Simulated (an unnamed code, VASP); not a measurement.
Two plane-wave programs on AlP

The input INCAR:

```
PREC = Accurate
ENCUT = 520
EDIFF = 1E-7
ISMEAR = 0
SIGMA = 0.05
LREAL = Auto
LASPH = True
NELM = 60
ALGO = Fast
ISIF = 2
LWAVE = False
LCHARG = False
LDIPOL = True
IDIPOL = 3
DIPOL = 0.5 0.5 0.500
GGA = PS
NBANDS = 56
```

KPOINTS

```
regular mesh
0
Gamma
  6 5 3
```

POSCAR

```
AlP
1.0
    5.4703454814      0.0000000000      0.0000000000
   -2.7351727407      6.1160321784      0.0000000000
    0.0000000000      0.0000000000     26.6204611390
P Al
10 10
Direct
    0.1000000000      0.7000000000      0.2817381698
    0.8000000000      0.1000000000      0.3276880288
    0.5000000000      0.5000000000      0.3736378878
    0.2000000000      0.9000000000      0.4195877468
    0.9000000000      0.3000000000      0.4655376058
    0.6000000000      0.7000000000      0.5114874647
    0.3000000000      0.1000000000      0.5574373237
    0.0000000000      0.5000000000      0.6033871827
    0.7000000000      0.9000000000      0.6493370417
    0.4000000000      0.3000000000      0.6952869007
    0.7000000000      0.4000000000      0.3047130993
    0.4000000000      0.8000000000      0.3506629583
    0.1000000000      0.2000000000      0.3966128173
    0.8000000000      0.6000000000      0.4425626763
    0.5000000000      0.0000000000      0.4885125353
    0.2000000000      0.4000000000      0.5344623942
    0.9000000000      0.8000000000      0.5804122532
    0.6000000000      0.2000000000      0.6263621122
    0.3000000000      0.6000000000      0.6723119712
    0.0000000000      0.0000000000      0.7182618302
```

Input for the unnamed code:

```yaml
crystal:
  lattice:
    - [5.4703454814, 0.0, 0.0]
    - [-2.7351727407, 6.1160321784, 0.0]
    - [0.0, 0.0, 26.620461139]
  atoms:
    - { symbol: P, position: [0.1, 0.7, 0.2817381698] }
    - { symbol: Al, position: [0.7, 0.4, 0.3047130993] }
    - { symbol: P, position: [0.8, 0.1, 0.3276880288] }
    - { symbol: Al, position: [0.4, 0.8, 0.3506629583] }
    - { symbol: P, position: [0.5, 0.5, 0.3736378878] }
    - { symbol: Al, position: [0.1, 0.2, 0.3966128173] }
    - { symbol: P, position: [0.2, 0.9, 0.4195877468] }
    - { symbol: Al, position: [0.8, 0.6, 0.4425626763] }
    - { symbol: P, position: [0.9, 0.3, 0.4655376058] }
    - { symbol: Al, position: [0.5, 0.0, 0.4885125353] }
    - { symbol: P, position: [0.6, 0.7, 0.5114874647] }
    - { symbol: Al, position: [0.2, 0.4, 0.5344623942] }
    - { symbol: P, position: [0.3, 0.1, 0.5574373237] }
    - { symbol: Al, position: [0.9, 0.8, 0.5804122532] }
    - { symbol: P, position: [0.0, 0.5, 0.6033871827] }
    - { symbol: Al, position: [0.6, 0.2, 0.6263621122] }
    - { symbol: P, position: [0.7, 0.9, 0.6493370417] }
    - { symbol: Al, position: [0.3, 0.6, 0.6723119712] }
    - { symbol: P, position: [0.4, 0.3, 0.6952869007] }
    - { symbol: Al, position: [0.0, 0.0, 0.7182618302] }
basis:
  ecutwfc: 420
kpoints:
  mp_grid: { grid: [6, 5, 3] }
hamiltonian:
  xc: pbesol
scf:
  occupations: { method: gaussian, width: 0.05 }
output:
  forces: true
  stress: true
  eigenvalues: true
efield:
  axis: 3
  dipole_correction: true
  ramp_width: 0.04
```

Alike in both runs: task single point; functional PBEsol; k mesh 6 × 5 × 3; occupations gaussian, width 0.05 eV; no spin polarisation.

|  | VASP | unnamed code |
| --- | --- | --- |
| version | VASP 6.6.1 | unnamed code |
| potentials or method | VASP PAW PBE potentials, release 64 (P, Al) | scalar-relativistic, plane waves, PAW |
| plane-wave cutoff (eV) | 520 | 420 |
| valence electrons in the cell | 80 | 80 |

|  | VASP | unnamed code | unnamed code less VASP |
| --- | --- | --- | --- |
| gap on the k mesh at the Fermi level (eV) | none | none | - |
| rms of the force components (eV/Å) | 0.386 | 0.385 | -0.0009 |

VASP's potentials were made for PBE, not for PBEsol. A gap of «none» marks a metal or a gap that the smearing closes.

Cost of the runs:

- unnamed code: 124 s of wall time on 2 threads of an Intel Xeon Platinum 8559C (Emerald Rapids), started by `dft run input.yaml --threads 2 --pin off --max-ram 5120MiB --backend cpu --events-out ev --progress --plain --runs-dir out`.

Each time is that of a single run on a shared host, so it is rough. A run may also have computed things that aren't shown. The unnamed code was a development build. These times show the scale of the cost.
